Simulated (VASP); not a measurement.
# ZrN (an interface model) in VASP: notebook

Runs on ZrN (an interface model). Level: PBE. Tasks: single point.

Program: VASP 6.6.1. These are calculated values, not measurements. Logs are shortened: lines on timing, memory, paths and dates and some standing lists are left out, and cuts for length are marked.

## Step 1: The cell of the first run

The cell holds layers of an interface, 12 atoms: a = 3.249 Å, b = 3.249 Å, c = 15.917 Å, α = 90.00°, β = 90.00°, γ = 120.00°.

## Step 2: Single point, PBE

Contents of INCAR:

```
  PREC = Accurate
  ENCUT = 520
  EDIFF = 1E-6
  ISMEAR = 0
  SIGMA = 0.1
  LREAL = False
  LASPH = True
  NELM = 120
  ALGO = Normal
  ISIF = 2
  LWAVE = False
  LCHARG = False
  GGA = PE
  NBANDS = 63
  GGA_COMPAT = False
```

Contents of KPOINTS:

```
regular mesh
0
Gamma
  12 12 2
```

Contents of POSCAR:

```
ZrN
1.0
    3.2489768949      0.0000000000      0.0000000000
   -1.6244884475      2.8136965273      0.0000000000
    0.0000000000      0.0000000000     15.9166711574
N Zr
6 6
Direct
    0.0000000000      0.0000000000      0.0000000000
    0.3333333333      0.6666666667      0.1666666667
    0.6666666667      0.3333333333      0.3333333333
    0.0000000000      0.0000000000      0.7500000000
    0.6666666667      0.3333333333      0.5833333333
    0.3333333333      0.6666666667      0.9166666667
    0.0000000000      0.0000000000      0.2500000000
    0.6666666667      0.3333333333      0.0833333333
    0.3333333333      0.6666666667      0.4166666667
    0.0000000000      1.0000000000      0.5000000000
    0.3333333333      0.6666666667      0.6666666667
    0.6666666667      0.3333333333      0.8333333333
```

Potentials or basis: VASP PAW PBE potentials, release 64 (N, Zr_sv).

Started as:

```sh
> cat potpaw_PBE.64/N/POTCAR potpaw_PBE.64/Zr_sv/POTCAR > POTCAR
> mpirun -np 1 vasp_std > vasp.out
```

OUTCAR:

```text
PREC = Accurate
   ENCUT = 520
   EDIFF = 1E-6
   ISMEAR = 0
   LREAL = False
   LASPH = True
   NELM = 120
   ISIF = 2
   GGA = PE

 ion  position               nearest neighbor table
   1  0.000  0.000  0.000-   8 2.30   8 2.30   8 2.30
   2  0.333  0.667  0.167-   7 2.30   7 2.30   7 2.30   8 2.30   8 2.30   8 2.30
   3  0.667  0.333  0.333-   7 2.30   7 2.30   7 2.30   9 2.30   9 2.30   9 2.30
   4  0.000  0.000  0.750-  11 2.30  12 2.30  12 2.30  11 2.30  12 2.30  11 2.30
   5  0.667  0.333  0.583-  10 2.30  10 2.30  10 2.30  11 2.30  11 2.30  11 2.30
   6  0.333  0.667  0.917-  12 2.30  12 2.30  12 2.30
   7  0.000  0.000  0.250-   2 2.30   3 2.30   3 2.30   2 2.30   3 2.30   2 2.30   8 3.25   9 3.25
                             8 3.25   9 3.25   9 3.25   8 3.25
   8  0.667  0.333  0.083-   1 2.30   1 2.30   1 2.30   2 2.30   2 2.30   2 2.30   7 3.25   7 3.25
                             7 3.25
   9  0.333  0.667  0.417-  10 2.30  10 2.30  10 2.30   3 2.30   3 2.30   3 2.30   7 3.25   7 3.25
                             7 3.25
  10  0.000  0.000  0.500-   5 2.30   9 2.30   5 2.30   9 2.30   5 2.30   9 2.30  11 3.25  11 3.25
                            11 3.25
  11  0.333  0.667  0.667-   4 2.30   4 2.30   4 2.30   5 2.30   5 2.30   5 2.30  12 3.25  12 3.25
                            12 3.25  10 3.25  10 3.25  10 3.25
  12  0.667  0.333  0.833-   4 2.30   4 2.30   4 2.30   6 2.30   6 2.30   6 2.30  11 3.25  11 3.25
                            11 3.25

  LATTYP: Found a hexagonal cell.
 ALAT       =     3.2489768949
 C/A-ratio  =     4.8989794856

  Lattice vectors:

 A1 = (   3.2489768949,   0.0000000000,   0.0000000000)
 A2 = (  -1.6244884475,   2.8136965273,   0.0000000000)
 A3 = (   0.0000000000,   0.0000000000,  15.9166711574)

Analysis of symmetry for initial positions (statically):
=====================================================================
 Subroutine PRICEL returns:
 Original cell was already a primitive cell.

 Routine SETGRP: Setting up the symmetry group for a
 hexagonal supercell.

 Subroutine GETGRP returns: Found 12 space group operations
 (whereof  6 operations were pure point group operations)
 out of a pool of 24 trial point group operations.

The static configuration has the point symmetry C_3v.
 The point group associated with its full space group is D_3d.

Analysis of symmetry for dynamics (positions and initial velocities):
=====================================================================
 Subroutine PRICEL returns:
 Original cell was already a primitive cell.

 Routine SETGRP: Setting up the symmetry group for a
 hexagonal supercell.

 Subroutine GETGRP returns: Found 12 space group operations
 (whereof  6 operations were pure point group operations)
 out of a pool of 24 trial point group operations.

The dynamic configuration has the point symmetry C_3v.
 The point group associated with its full space group is D_3d.

 Subroutine INISYM returns: Found 12 space group operations
 (whereof  6 operations are pure point group operations),
 and found     1 'primitive' translations

----------------------------------------------------------------------------------------

                                     Primitive cell

  volume of cell :     145.5044

  direct lattice vectors                    reciprocal lattice vectors
     3.248976895  0.000000000  0.000000000     0.307789200  0.177702178  0.000000000
    -1.624488448  2.813696527  0.000000000     0.000000000  0.355404355  0.000000000
     0.000000000  0.000000000 15.916671157     0.000000000  0.000000000  0.062827207

  length of vectors
     3.248976895  3.248976895 15.916671157     0.355404355  0.355404355  0.062827207

  position of ions in fractional coordinates (direct lattice)
     0.000000000  0.000000000  0.000000000
     0.333333333  0.666666667  0.166666667
     0.666666667  0.333333333  0.333333333
     0.000000000  0.000000000  0.750000000
     0.666666667  0.333333333  0.583333333
     0.333333333  0.666666667  0.916666667
     0.000000000  0.000000000  0.250000000
     0.666666667  0.333333333  0.083333333
     0.333333333  0.666666667  0.416666667
     0.000000000  0.000000000  0.500000000
     0.333333333  0.666666667  0.666666667
     0.666666667  0.333333333  0.833333333

  ion indices of the primitive-cell ions
   primitive index   ion index
                 1           1
                 2           2
                 3           3
                 4           4
                 5           5
                 6           6
                 7           7
                 8           8
                 9           9
                10          10
                11          11
                12          12

----------------------------------------------------------------------------------------

 KPOINTS: regular mesh

Automatic generation of k-mesh.
 Grid dimensions read from file:
 generate k-points for:   12   12    2

 Generating k-lattice:

  Cartesian coordinates                     Fractional coordinates (reciprocal lattice)
     0.025649100  0.014808515  0.000000000     0.083333333  0.000000000  0.000000000
     0.000000000  0.029617030  0.000000000     0.000000000  0.083333333  0.000000000
     0.000000000  0.000000000  0.031413604     0.000000000  0.000000000  0.500000000

  Length of vectors
     0.029617030  0.029617030  0.031413604

  Shift w.r.t. Gamma in fractional coordinates (k-lattice)
     0.000000000  0.000000000  0.000000000

 Subroutine IBZKPT returns following result:
 ===========================================

 Found     38 irreducible k-points:

 Following reciprocal coordinates:
            Coordinates               Weight
  0.000000  0.000000  0.000000      1.000000
  0.083333  0.000000  0.000000      6.000000
  0.166667 -0.000000  0.000000      6.000000
  0.250000  0.000000  0.000000      6.000000
  0.333333  0.000000  0.000000      6.000000
  0.416667  0.000000  0.000000      6.000000
[... 16 lines left out ...]
  0.250000  0.000000  0.500000      6.000000
  0.333333  0.000000  0.500000      6.000000
 [... further k-points ...]
   k-points           NKPTS =     38   k-points in BZ     NKDIM =     38   number of bands    NBANDS=     63
   number of dos      NEDOS =    301   number of ions     NIONS =     12
   total plane-waves  NPLWV =  69120
   dimension x,y,z NGX =    24 NGY =   24 NGZ =  120
   dimension x,y,z NGXF=    48 NGYF=   48 NGZF=  240
   ions per type =               6   6
   NGX,Y,Z   is equivalent  to a cutoff of  12.28, 12.28, 12.53 a.u.
   NGXF,Y,Z  is equivalent  to a cutoff of  24.56, 24.56, 25.07 a.u.
 SYSTEM =  unknown system
   PREC   = accura    normal or accurate (medium, high low for compatibility)
   ISTART =      0    job   : 0-new  1-cont  2-samecut
   ICHARG =      2    charge: 1-file 2-atom 10-const
   ISPIN  =      1    spin polarized calculation?
   LNONCOLLINEAR =      F non collinear calculations
   LSORBIT =      F    spin-orbit coupling
   LASPH  =      T    aspherical Exc in radial PAW
   ENCUT  =  520.0 eV  38.22 Ry    6.18 a.u.   6.04  6.04 29.59*2*pi/ulx,y,z
   NELM   =    120;   NELMIN=  2; NELMDL= -5     # of ELM steps
   EDIFF  = 0.1E-05   stopping-criterion for ELM
   LREAL  =      F    real-space projection
   EDIFFG = 0.1E-04   stopping-criterion for IOM
   NSW    =      0    number of steps for IOM
   IBRION =     -1    ionic relax: 0-MD 1-quasi-New 2-CG
   NFREE  =      0    steps in history (QN), initial steepest desc. (CG)
   ISIF   =      2    stress and relaxation
   ISYM   =      2    0-nonsym 1-usesym 2-fastsym
   POTIM  = 0.5000    time-step for ionic-motion
   TEBEG  =    0.0;   TEEND  =   0.0 temperature during run
   PSTRESS=    0.0 pullay stress
   NELECT =     102.0000    total number of electrons
   NUPDOWN=      -1.0000    fix difference up-down
   EMIN   =  10.00;   EMAX   =-10.00  energy-range for DOS
   EFERMI =   0.00;   METHOD = LEGACY
   ISMEAR =     0;   SIGMA  =   0.10  broadening in eV -4-tet -1-fermi 0-gaus
   EFERMI_NEDOS =   21; number of points for ismear=-14 and -15
   IALGO  =     38    algorithm
   IMIX   =      4    mixing-type and parameters
     AMIX     =   0.40;   BMIX     =  1.00
     AMIX_MAG =   1.60;   BMIX_MAG =  1.00
  volume/ion in A,a.u.               =      12.13        81.83
  Fermi-wavevector in a.u.,A,eV,Ry     =   1.454285  2.748200 28.775570  2.114945
  Thomas-Fermi vector in A             =   2.571453
   LORBIT       =      0    0 simple, 1 ext, 2 COOP (PROOUT), +10 PAW based schemes
   GGA     = PE    functional components
   LHFCALC =     F    Hartree Fock is set to
   AEXX    =    0.0000 exact exchange contribution
   IVDW    =     0    specifies the selected vdW correction
   LEPSILON=     F    determine dielectric tensor
   LRPA    =     F    only Hartree local field effects (RPA)
 non-spin polarized calculation
 Gauss-broadening in eV      SIGMA  =   0.10
  energy-cutoff  :      520.00
  volume of cell :      145.50
 maximum number of plane-waves:      3966
   NGX = 13   NGY = 13   NGZ = 59

 number of electron     102.0000009 magnetization

 Free energy of the ion-electron system (eV)
  ---------------------------------------------------
  ext. energy  EPLUGINS =         0.00000000
  ---------------------------------------------------
  free energy    TOTEN  =      -106.38700253 eV

  energy without entropy =     -106.34131367  energy(sigma->0) =     -106.36415810

 E-fermi :  11.2778     XC(G=0): -12.4243

 val. band max:       11.2762248598   @ k =   0.1667   0.1667   0.5000
 cond. band min:      11.2851833369   @ k =   0.4167   0.0833   0.0000
 fundamental gap:      0.0089584771
 Fermi energy:        11.2777641546

 k-point     1 :       0.0000    0.0000    0.0000
  band No.  band energies     occupation
      1     -38.9276      2.00000
      2     -38.3606      2.00000
      3     -38.3581      2.00000
      4     -37.6298      2.00000
      5     -37.6283      2.00000
      6     -36.7864      2.00000
[... 55 lines left out ...]
     62      13.7027      0.00000
     63      13.7972      0.00000

 k-point     2 :       0.0833    0.0000    0.0000
  band No.  band energies     occupation
      1     -38.8929      2.00000
      2     -38.3544      2.00000
      3     -38.3520      2.00000
      4     -37.6240      2.00000
      5     -37.6225      2.00000
      6     -36.8148      2.00000
[... 55 lines left out ...]
     62      13.7559      0.00000
     63      13.8074      0.00000

 k-point     3 :       0.1667   -0.0000    0.0000
  band No.  band energies     occupation
      1     -38.7922      2.00000
      2     -38.3376      2.00000
      3     -38.3353      2.00000
      4     -37.6080      2.00000
      5     -37.6066      2.00000
      6     -36.8985      2.00000
[... 1375 lines left out ...]
     62      13.6181      0.00000
     63      14.5726      0.00000

 k-point    24 :       0.3333    0.0000    0.5000
  band No.  band energies     occupation
      1     -38.4453      2.00000
      2     -38.2914      2.00000
      3     -38.2887      2.00000
      4     -37.5641      2.00000
      5     -37.5628      2.00000
      6     -37.2005      2.00000
[... 55 lines left out ...]
     62      13.9644      0.00000
     63      15.0794      0.00000

 [... further k-points ...]
[... 5 lines left out ...]
  --------------------------------------------------------------------------------------
  -------------------------------------------------------------------------------------
  Total        9.6147224      9.6147224     14.2837421     -0.0000000      0.0000000      0.0000000
  in kB      105.8695855    105.8695855    157.2810723     -0.0000000      0.0000000      0.0000000
  external PRESSURE =     123.0067478 kB  Pullay stress =       0.0000000 kB

 VOLUME and BASIS-vectors are now :
 -----------------------------------------------------------------------------
  energy-cutoff  :      520.00
  volume of cell :      145.50
      direct lattice vectors                 reciprocal lattice vectors
     3.248976895  0.000000000  0.000000000     0.307789200  0.177702178  0.000000000
    -1.624488448  2.813696527  0.000000000     0.000000000  0.355404355  0.000000000
     0.000000000  0.000000000 15.916671157     0.000000000  0.000000000  0.062827207

 POSITION                                       TOTAL-FORCE (eV/Angst)
 -----------------------------------------------------------------------------------
      0.00000      0.00000      0.00000         0.000000      0.000000      5.291733
     -0.00000      1.87580      2.65278        -0.000000      0.000000      0.607253
      1.62449      0.93790      5.30556         0.000000     -0.000000     -0.455103
      0.00000      0.00000     11.93750         0.000000      0.000000     -0.607253
      1.62449      0.93790      9.28472        -0.000000      0.000000      0.455103
     -0.00000      1.87580     14.59028        -0.000000      0.000000     -5.291733
      0.00000      0.00000      3.97917        -0.000000      0.000000     -0.244193
      1.62449      0.93790      1.32639        -0.000000      0.000000     -3.384387
     -0.00000      1.87580      6.63195        -0.000000     -0.000000    -11.196322
      0.00000      0.00000      7.95834         0.000000      0.000000     11.196322
     -0.00000      1.87580     10.61111         0.000000      0.000000      0.244193
      1.62449      0.93790     13.26389         0.000000      0.000000      3.384387
 -----------------------------------------------------------------------------------
    total drift:                               -0.000000      0.000000      0.000003

  FREE ENERGIE OF THE ION-ELECTRON SYSTEM (eV)
  ---------------------------------------------------
  free  energy   TOTEN  =      -106.3870025297 eV

  energy  without entropy=     -106.3413136716  energy(sigma->0) =     -106.36415810
```

Wall time 8.8 min (1 thread of Oxide Virtual Turin-like, shared host); peak memory 0.36 GiB.

Results:

```yaml
Free_energy: -106.3870 eV
Pressure: 12.3 GPa
Largest_force: 11.196 eV/Å
Band_gap_on_the_k_mesh: zero (bands 51 and 52 overlap by 0.75 eV)
```

Forces on the atoms (eV/Å):
```
N     0.000   0.000   5.292
N     0.000   0.000   0.607
N     0.000   0.000  -0.455
N     0.000   0.000  -0.607
N     0.000   0.000   0.455
N     0.000   0.000  -5.292
Zr    0.000   0.000  -0.244
Zr    0.000   0.000  -3.384
Zr    0.000   0.000 -11.196
Zr    0.000   0.000  11.196
Zr    0.000   0.000   0.244
Zr    0.000   0.000   3.384
```

## Step 3: Single point, PBE

This run uses another cell than the first one, of 14.61 Å³/atom.

Contents of INCAR:

```
ALGO = Normal ; EDIFF = 1E-6
ENCUT = 520 ; GGA = PE
GGA_COMPAT = F ; ISIF = 2
ISMEAR = 0 ; LASPH = T
LCHARG = F ; LREAL = F
LWAVE = F ; NBANDS = 63
NELM = 120 ; PREC = Accurate
SIGMA = 0.1
```

Contents of KPOINTS:

```
k-points
0
Gamma
  12 12 2
```

Contents of POSCAR:

```
ZrN
1.0
    3.2489768949      0.0000000000      0.0000000000
   -1.6244884475      2.8136965273      0.0000000000
    0.0000000000      0.0000000000     19.1728054981
N Zr
6 6
Direct
    0.0000000000      0.0000000000      0.0593850048
    0.3333333333      0.6666666667      0.1869945731
    0.6666666667      0.3333333333      0.3188512508
    0.0000000000      0.0000000000      0.7296720936
    0.6666666667      0.3333333333      0.5978154158
    0.3333333333      0.6666666667      0.8572816619
    0.0000000000      0.0000000000      0.2502334956
    0.6666666667      0.3333333333      0.0995563849
    0.3333333333      0.6666666667      0.3888244810
    0.0000000000      1.0000000000      0.5278421857
    0.3333333333      0.6666666667      0.6664331710
    0.6666666667      0.3333333333      0.8171102818
```

Potentials or basis: VASP PAW PBE potentials, release 64 (N, Zr_sv).

Started as:

```sh
> cat potpaw_PBE.64/N/POTCAR potpaw_PBE.64/Zr_sv/POTCAR > POTCAR
> mpirun -np 1 vasp_std > vasp.out
```

Wall time 11 min (1 thread of Oxide Virtual Turin-like, shared host); peak memory 0.42 GiB.

The run converged. Its results:

- Free energy: -118.1842 eV
- Pressure: 4.3 GPa
- Largest force: 0.033 eV/Å
- Band gap on the k mesh: zero (bands 51 and 52 overlap by 0.89 eV)

Forces in eV/Å, atoms in the order of the input:
```
N    0.000  0.000 -0.033
N    0.000  0.000 -0.011
N    0.000  0.000 -0.003
N    0.000  0.000  0.011
N    0.000  0.000  0.003
N    0.000  0.000  0.033
Zr   0.000  0.000  0.003
Zr   0.000  0.000  0.021
Zr   0.000  0.000  0.023
Zr   0.000  0.000 -0.023
Zr   0.000  0.000 -0.003
Zr   0.000  0.000 -0.021
```

Stress tensor (GPa, compression positive):
```
6.34 0.00 0.00
0.00 6.34 0.00
0.00 0.00 0.24
```

Levels at points of the mesh, in eV from the Fermi level:
| k point | band 48 | band 49 | band 50 | band 51 | band 52 | band 53 | band 54 | band 55 |
| --- | --- | --- | --- | --- | --- | --- | --- | --- |
| (0.00, 0.00, 0.00) | -2.07 | -1.47 | 0.07 | 0.86 | 0.86 | 0.89 | 1.08 | 1.08 |
| (0.50, 0.00, 0.00) | -1.07 | -1.00 | -0.82 | -0.57 | -0.01 | 1.33 | 1.94 | 2.72 |
| (0.00, 0.00, 0.50) | -2.07 | -1.44 | 0.06 | 0.86 | 0.86 | 0.90 | 1.08 | 1.08 |
| (0.50, 0.00, 0.50) | -1.11 | -0.96 | -0.82 | -0.57 | -0.01 | 1.31 | 1.96 | 2.72 |
